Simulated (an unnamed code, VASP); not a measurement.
# Sn: VASP beside the unnamed code

Contents of INCAR:

```
PREC = Accurate
ENCUT = 520
EDIFF = 1E-7
ISMEAR = 0
SIGMA = 0.15
LREAL = False
LASPH = True
NELM = 60
ALGO = Normal
ISIF = 2
LWAVE = False
LCHARG = True
GGA = PE
LELF = True
LVHAR = True
NBANDS = 21
```

Contents of KPOINTS:

```
Automatic mesh
0
Gamma
  12 12 12
```

File POSCAR:

```
Sn
1.0
    0.0000000000      3.1969160000      3.1969160000
    3.1969160000      0.0000000000      3.1969160000
    3.1969160000      3.1969160000      0.0000000000
Sn
2
Direct
    0.5000000000      0.5000000000      0.5000000000
    0.7500000000      0.7500000000      0.7500000000
```

Input for the unnamed code:

```yaml
crystal:
  lattice:
    - [0.0, 3.196916, 3.196916]
    - [3.196916, 0.0, 3.196916]
    - [3.196916, 3.196916, 0.0]
  atoms:
    - { symbol: Sn, position: [0.5, 0.5, 0.5] }
    - { symbol: Sn, position: [0.75, 0.75, 0.75] }
basis:
  ecutwfc: 420
kpoints:
  mp_grid: { grid: [12, 12, 12] }
hamiltonian:
  xc: pbe
scf:
  occupations: { method: gaussian, width: 0.15 }
output:
  forces: true
  stress: true
  eigenvalues: true
```

Change from the starting cell: strain -0.015 along x and y, -0.015 along z, atoms carried along.

Alike in both runs: task single point; functional PBE; k mesh 12 × 12 × 12; occupations gaussian, width 0.15 eV; no spin polarisation.

|  | VASP | unnamed code |
| --- | --- | --- |
| version | VASP 6.6.1 | unnamed code |
| potentials or method | VASP PAW PBE potentials, release 64 (Sn_d) | scalar-relativistic, plane waves, PAW |
| plane-wave cutoff (eV) | 520 | 420 |
| valence electrons in the cell | 28 | 28 |

|  | VASP | unnamed code | unnamed code less VASP |
| --- | --- | --- | --- |
| gap on the k mesh at the Fermi level (eV) | none | none | - |
| pressure (GPa) | 5.7 | 5.8 | +0.06 |

A gap of «none» marks a metal or a gap that the smearing closes.

Run times:

|  | VASP | unnamed code |
| --- | --- | --- |
| wall time | not given | 5.5 s |
| run on | 1 core | 1 thread |
| processor | Intel Xeon 6975P-C (Granite Rapids) | Intel Xeon Platinum 8259CL (Skylake/Cascade Lake) |
| launch command | `mpirun -np 1 vasp_std > vasp.out` | `dft run input.yaml --threads 1 --pin off --max-ram 2560MiB --backend cpu --events-out ev --progress --plain --runs-dir out` |

Each run was timed once on a host shared with other jobs, which can slow it. A run may also have computed things that aren't shown. The unnamed code was a development build. These times show the scale of the cost.
